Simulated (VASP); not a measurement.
Crystal: Sc3Pd.

```xyz
4
Lattice="0.0000 3.5543 3.5543 3.5543 0.0000 3.5543 3.5543 3.5543 0.0000" Properties=species:S:1:pos:R:3 pbc="T T T"
Sc    1.7772    1.7772    1.7772
Sc    5.3315    5.3315    5.3315
Sc    3.5543    3.5543    3.5543
Pd    0.0000    0.0000    0.0000
```

- Program: VASP 6.6.1
- Task: relaxation of cell and atoms
- Functional: PBE
- Potentials or basis: VASP PAW PBE potentials, release 64 (Sc_sv, Pd)
- Cutoff: 500 eV
- k mesh: 6 × 6 × 6
- Occupations: tetrahedron
- Spin: no spin polarisation

At the start: pressure -5.2 GPa; volume 22.45 Å³/atom.

Question: How do energy, volume and symmetry change on relaxing?

Answer: Over 3 steps the energy falls by 31.3 meV/atom and the volume is 20.65 Å³/atom (-8.0 %); space group Fm-3m (No. 225, to 0.1 Å) before and after.

The path:
```csv
step,energy change (eV),largest force (eV/Å),pressure (GPa),volume (Å³)
1,0.0000,0.0000,-5.22,89.80
2,-0.1135,0.0000,1.90,80.63
3,-0.1251,0.0000,0.01,82.62
```

Final structure:
```cif
data_structure
_symmetry_space_group_name_H-M 'P 1'
_symmetry_Int_Tables_number 1
_cell_length_a 4.8887
_cell_length_b 4.8887
_cell_length_c 4.8887
_cell_angle_alpha 60.000
_cell_angle_beta 60.000
_cell_angle_gamma 60.000
_cell_volume 82.62
loop_
_atom_site_label
_atom_site_type_symbol
_atom_site_fract_x
_atom_site_fract_y
_atom_site_fract_z
_atom_site_occupancy
Sc1 Sc 0.25000 0.25000 0.25000 1
Sc2 Sc 0.75000 0.75000 0.75000 1
Sc3 Sc 0.50000 0.50000 0.50000 1
Pd1 Pd 0.00000 0.00000 0.00000 1
```

Caveat: tetrahedron occupations give inexact forces and stress in metals.

The PBE cell relaxation behind this (4 atoms in its input) took 2 min of wall time on one MPI rank of Intel Xeon (Emerald Rapids). Command: `mpirun -np 1 vasp_std > vasp.out`. The host was shared, so the time is rough.
